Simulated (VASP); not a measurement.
# GaP (F-43m) in VASP: single point with PBE

Aim: the single point of GaP with PBE.

Everything below comes from runs of VASP 6.6.1. Logs are shortened: lines on timing, memory, paths and dates and some standing lists are left out, and cuts for length are marked.

**Measured values to compare with.**

“Stacking defects in GaP nanowires: Electronic structure and optical properties”, 2018, arxiv:1810.01194 quotes, for a bulk crystal of GaP at 10 K: band gap 2.34 eV (indirect).

The runs below are set against these values where they give the same quantity.

### Step 1. The cell of the first run

It takes space group F-43m (No. 216, cubic). Conventional cell: a = 5.505 Å, b = 5.505 Å, c = 5.505 Å, α = 90.00°, β = 90.00°, γ = 90.00°. Within 3.1 Å of Ga (site symmetry -43m) lie 4 P at 2.38 Å. Within 3.1 Å of P (site symmetry -43m) lie 4 Ga at 2.38 Å.

### Step 2. Single point, PBE

File INCAR:

```
SYSTEM = GaP
ALGO = Normal
EDIFF = 1E-6
ENCUT = 500
GGA = PE
GGA_COMPAT = .False.
ISIF = 2
ISMEAR = 1
LASPH = .True.
LCHARG = .False.
LREAL = .False.
LWAVE = .False.
NBANDS = 16
NELM = 120
PREC = Accurate
SIGMA = 0.01
```

File KPOINTS:

```
k-points
0
Gamma
  8 8 8
  0 0 0
```

File POSCAR:

```
GaP
1.0
    3.8926335622      0.0000000000      0.0000000000
    1.9463167811      3.3711195525      0.0000000000
    1.9463167811      1.1237065175      3.1783219944
Ga P
1 1
Direct
    0.0000000000      0.0000000000      0.0000000000
    0.2500000000      0.2500000000      0.2500000000
```

Potentials or basis: VASP PAW PBE potentials, release 64 (Ga_d, P).

Run with:

```sh
> cat potpaw_PBE.64/Ga_d/POTCAR potpaw_PBE.64/P/POTCAR > POTCAR
> mpirun -np 1 vasp_std > vasp.out
```

OUTCAR:

```text
SYSTEM = GaP
   EDIFF = 1E-6
   ENCUT = 500
   GGA = PE
   ISIF = 2
   ISMEAR = 1
   LASPH = .True.
   LREAL = .False.
   NELM = 120
   PREC = Accurate

 ion  position               nearest neighbor table
   1  0.000  0.000  0.000-   2 2.38   2 2.38   2 2.38   2 2.38
   2  0.250  0.250  0.250-   1 2.38   1 2.38   1 2.38   1 2.38

  LATTYP: Found a face centered cubic cell.
 ALAT       =     5.5050151770

  Lattice vectors:

 A1 = (   3.8926335622,   0.0000000000,   0.0000000000)
 A2 = (   1.9463167811,   3.3711195525,   0.0000000000)
 A3 = (   1.9463167811,   1.1237065175,   3.1783219944)

Analysis of symmetry for initial positions (statically):
=====================================================================
 Subroutine PRICEL returns:
 Original cell was already a primitive cell.

 Routine SETGRP: Setting up the symmetry group for a
 face centered cubic supercell.

 Subroutine GETGRP returns: Found 24 space group operations
 (whereof 24 operations were pure point group operations)
 out of a pool of 48 trial point group operations.

The static configuration has the point symmetry T_d .

Analysis of symmetry for dynamics (positions and initial velocities):
=====================================================================
 Subroutine PRICEL returns:
 Original cell was already a primitive cell.

 Routine SETGRP: Setting up the symmetry group for a
 face centered cubic supercell.

 Subroutine GETGRP returns: Found 24 space group operations
 (whereof 24 operations were pure point group operations)
 out of a pool of 48 trial point group operations.

The dynamic configuration has the point symmetry T_d .

 Subroutine INISYM returns: Found 24 space group operations
 (whereof 24 operations are pure point group operations),
 and found     1 'primitive' translations

----------------------------------------------------------------------------------------

                                     Primitive cell

  volume of cell :      41.7076

  direct lattice vectors                    reciprocal lattice vectors
     3.892633562  0.000000000  0.000000000     0.256895488 -0.148318679 -0.104877144
     1.946316781  3.371119553  0.000000000     0.000000000  0.296637359 -0.104877144
     1.946316781  1.123706518  3.178321994     0.000000000  0.000000000  0.314631432

  length of vectors
     3.892633562  3.892633562  3.892633562     0.314631432  0.314631432  0.314631432

  position of ions in fractional coordinates (direct lattice)
     0.000000000  0.000000000  0.000000000
     0.250000000  0.250000000  0.250000000

  ion indices of the primitive-cell ions
   primitive index   ion index
                 1           1
                 2           2

----------------------------------------------------------------------------------------

 KPOINTS: k-points

Automatic generation of k-mesh.
 Grid dimensions read from file:
 generate k-points for:    8    8    8

 Generating k-lattice:

  Cartesian coordinates                     Fractional coordinates (reciprocal lattice)
     0.032111936 -0.018539835 -0.013109643     0.125000000  0.000000000 -0.000000000
     0.000000000  0.037079670 -0.013109643     0.000000000  0.125000000  0.000000000
     0.000000000  0.000000000  0.039328929     0.000000000  0.000000000  0.125000000

  Length of vectors
     0.039328929  0.039328929  0.039328929

  Shift w.r.t. Gamma in fractional coordinates (k-lattice)
     0.000000000  0.000000000  0.000000000

 Subroutine IBZKPT returns following result:
 ===========================================

 Found     29 irreducible k-points:

 Following reciprocal coordinates:
            Coordinates               Weight
  0.000000  0.000000  0.000000      1.000000
  0.125000  0.000000  0.000000      8.000000
  0.250000  0.000000  0.000000      8.000000
  0.375000  0.000000  0.000000      8.000000
  0.500000  0.000000  0.000000      4.000000
  0.125000  0.125000  0.000000      6.000000
[... 16 lines left out ...]
  0.500000  0.250000  0.125000     48.000000
 -0.375000  0.250000  0.125000     24.000000
 [... further k-points ...]
   k-points           NKPTS =     29   k-points in BZ     NKDIM =     29   number of bands    NBANDS=     16
   number of dos      NEDOS =    301   number of ions     NIONS =      2
   total plane-waves  NPLWV =  21952
   dimension x,y,z NGX =    28 NGY =   28 NGZ =   28
   dimension x,y,z NGXF=    56 NGYF=   56 NGZF=   56
   ions per type =               1   1
   NGX,Y,Z   is equivalent  to a cutoff of  11.96, 11.96, 11.96 a.u.
   NGXF,Y,Z  is equivalent  to a cutoff of  23.92, 23.92, 23.92 a.u.
 SYSTEM =  GaP
   PREC   = accura    normal or accurate (medium, high low for compatibility)
   ISTART =      0    job   : 0-new  1-cont  2-samecut
   ICHARG =      2    charge: 1-file 2-atom 10-const
   ISPIN  =      1    spin polarized calculation?
   LNONCOLLINEAR =      F non collinear calculations
   LSORBIT =      F    spin-orbit coupling
   LASPH  =      T    aspherical Exc in radial PAW
   ENCUT  =  500.0 eV  36.75 Ry    6.06 a.u.   7.10  7.10  7.10*2*pi/ulx,y,z
   NELM   =    120;   NELMIN=  2; NELMDL= -5     # of ELM steps
   EDIFF  = 0.1E-05   stopping-criterion for ELM
   LREAL  =      F    real-space projection
   EDIFFG = 0.1E-04   stopping-criterion for IOM
   NSW    =      0    number of steps for IOM
   IBRION =     -1    ionic relax: 0-MD 1-quasi-New 2-CG
   NFREE  =      0    steps in history (QN), initial steepest desc. (CG)
   ISIF   =      2    stress and relaxation
   ISYM   =      2    0-nonsym 1-usesym 2-fastsym
   POTIM  = 0.5000    time-step for ionic-motion
   TEBEG  =    0.0;   TEEND  =   0.0 temperature during run
   PSTRESS=    0.0 pullay stress
   NELECT =      18.0000    total number of electrons
   NUPDOWN=      -1.0000    fix difference up-down
   EMIN   =  10.00;   EMAX   =-10.00  energy-range for DOS
   EFERMI =   0.00;   METHOD = LEGACY
   ISMEAR =     1;   SIGMA  =   0.01  broadening in eV -4-tet -1-fermi 0-gaus
   EFERMI_NEDOS =   21; number of points for ismear=-14 and -15
   IALGO  =     38    algorithm
   IMIX   =      4    mixing-type and parameters
     AMIX     =   0.40;   BMIX     =  1.00
     AMIX_MAG =   1.60;   BMIX_MAG =  1.00
  volume/ion in A,a.u.               =      20.85       140.73
  Fermi-wavevector in a.u.,A,eV,Ry     =   1.237164  2.337900 20.824721  1.530574
  Thomas-Fermi vector in A             =   2.371742
   LORBIT       =      0    0 simple, 1 ext, 2 COOP (PROOUT), +10 PAW based schemes
   GGA     = PE    functional components
   LHFCALC =     F    Hartree Fock is set to
   AEXX    =    0.0000 exact exchange contribution
   IVDW    =     0    specifies the selected vdW correction
   LEPSILON=     F    determine dielectric tensor
   LRPA    =     F    only Hartree local field effects (RPA)
 non-spin polarized calculation
 Methfessel and Paxton  Order N= 1 SIGMA  =   0.01
  energy-cutoff  :      500.00
  volume of cell :       41.71
 maximum number of plane-waves:      1067
   NGX = 15   NGY = 15   NGZ = 15

 number of electron      18.0000010 magnetization

 Free energy of the ion-electron system (eV)
  ---------------------------------------------------
  ext. energy  EPLUGINS =         0.00000000
  ---------------------------------------------------
  free energy    TOTEN  =        -9.12545990 eV

  energy without entropy =       -9.12545990  energy(sigma->0) =       -9.12545990

 E-fermi :   4.4145     XC(G=0):  -9.6976

 val. band max:        4.3523295854   @ k =   0.0000   0.0000   0.0000
 cond. band min:       5.9326044420   @ k =   0.0000   0.0000   0.0000
 fundamental gap:      1.5802748566
 Fermi energy:         4.4145079851

 k-point     1 :       0.0000    0.0000    0.0000
  band No.  band energies     occupation
      1     -10.1514      2.00000
      2     -10.1514      2.00000
      3     -10.1514      2.00000
      4     -10.0606      2.00000
      5     -10.0606      2.00000
      6      -7.9189      2.00000
[... 8 lines left out ...]
     15      14.0980      0.00000
     16      14.0980      0.00000

 k-point     2 :       0.1250    0.0000    0.0000
  band No.  band energies     occupation
      1     -10.1633      2.00000
      2     -10.1472      2.00000
      3     -10.1472      2.00000
      4     -10.0606      2.00000
      5     -10.0606      2.00000
      6      -7.7245      2.00000
[... 8 lines left out ...]
     15      13.4921      0.00000
     16      13.9128      0.00000

 k-point     3 :       0.2500    0.0000    0.0000
  band No.  band energies     occupation
      1     -10.1897      2.00000
      2     -10.1381      2.00000
      3     -10.1381      2.00000
      4     -10.0594      2.00000
      5     -10.0594      2.00000
      6      -7.1738      2.00000
[... 8 lines left out ...]
     15      13.3081      0.00000
     16      14.1991      0.00000

 k-point     4 :       0.3750    0.0000    0.0000
  band No.  band energies     occupation
      1     -10.2139      2.00000
      2     -10.1311      2.00000
      3     -10.1311      2.00000
      4     -10.0560      2.00000
      5     -10.0560      2.00000
      6      -6.4104      2.00000
[... 8 lines left out ...]
     15      14.4641      0.00000
     16      14.4641      0.00000
[... 324 lines left out ...]
 k-point    22 :       0.3750    0.2500    0.1250
  band No.  band energies     occupation
      1     -10.2109      2.00000
      2     -10.1273      2.00000
      3     -10.1237      2.00000
      4     -10.0700      2.00000
      5     -10.0524      2.00000
      6      -6.7048      2.00000
[... 8 lines left out ...]
     15      15.3560      0.00000
     16      16.5835      0.00000

 k-point    23 :       0.5000    0.2500    0.1250
  band No.  band energies     occupation
      1     -10.2249      2.00000
      2     -10.1239      2.00000
      3     -10.1154      2.00000
      4     -10.0681      2.00000
      5     -10.0524      2.00000
      6      -5.9871      2.00000
[... 8 lines left out ...]
     15      15.7340      0.00000
     16      17.0513      0.00000

 k-point    24 :      -0.3750    0.2500    0.1250
  band No.  band energies     occupation
      1     -10.2300      2.00000
      2     -10.1234      2.00000
      3     -10.1125      2.00000
      4     -10.0650      2.00000
      5     -10.0539      2.00000
      6      -5.5605      2.00000
[... 8 lines left out ...]
     15      16.2475      0.00000
     16      16.6895      0.00000

 [... further k-points ...]

------------------------ aborting loop because EDIFF is reached ----------------------------------------

  FORCE on cell =-STRESS in cart. coord.  units (eV):
  Direction    XX          YY          ZZ          XY          YZ          ZX
  --------------------------------------------------------------------------------------
  -------------------------------------------------------------------------------------
  Total       -0.0087221     -0.0087221     -0.0087221      0.0000000     -0.0000000     -0.0000000
  in kB       -0.3350563     -0.3350563     -0.3350563      0.0000000     -0.0000000     -0.0000000
  external PRESSURE =      -0.3350563 kB  Pullay stress =       0.0000000 kB

 VOLUME and BASIS-vectors are now :
 -----------------------------------------------------------------------------
  energy-cutoff  :      500.00
  volume of cell :       41.71
      direct lattice vectors                 reciprocal lattice vectors
     3.892633562  0.000000000  0.000000000     0.256895488 -0.148318679 -0.104877144
     1.946316781  3.371119553  0.000000000     0.000000000  0.296637359 -0.104877144
     1.946316781  1.123706518  3.178321994     0.000000000  0.000000000  0.314631432

 POSITION                                       TOTAL-FORCE (eV/Angst)
 -----------------------------------------------------------------------------------
      0.00000      0.00000      0.00000        -0.000000     -0.000000     -0.000000
      1.94632      1.12371      0.79458         0.000000      0.000000      0.000000
 -----------------------------------------------------------------------------------
    total drift:                                0.000001      0.000001      0.000001

  FREE ENERGIE OF THE ION-ELECTRON SYSTEM (eV)
  ---------------------------------------------------
  free  energy   TOTEN  =        -9.1254598955 eV

  energy  without entropy=       -9.1254598955  energy(sigma->0) =       -9.12545990
```

Wall time 16 s (1 thread of Intel Xeon 8481C, shared host); peak memory 0.16 GiB.

Results:

| Item | Value |
| --- | --- |
| Free energy | -9.1255 eV |
| Pressure | 0.0 GPa |
| Band gap on the k mesh | 1.58 eV |

### Step 3. How close it comes

Step 2. A measured gap of GaP is 2.34 eV (indirect; 10 K; quoted in “Stacking defects in GaP nanowires: Electronic structure and optical properties”, 2018, arxiv:1810.01194); the calculated 1.58 eV misses it by -0.76 eV. Spin-orbit coupling on Ga is left out. The value is that of PBE on a finite k mesh, which can miss the band edges, without temperature or zero-point motion. Semilocal functionals fall short of measured gaps as a rule.
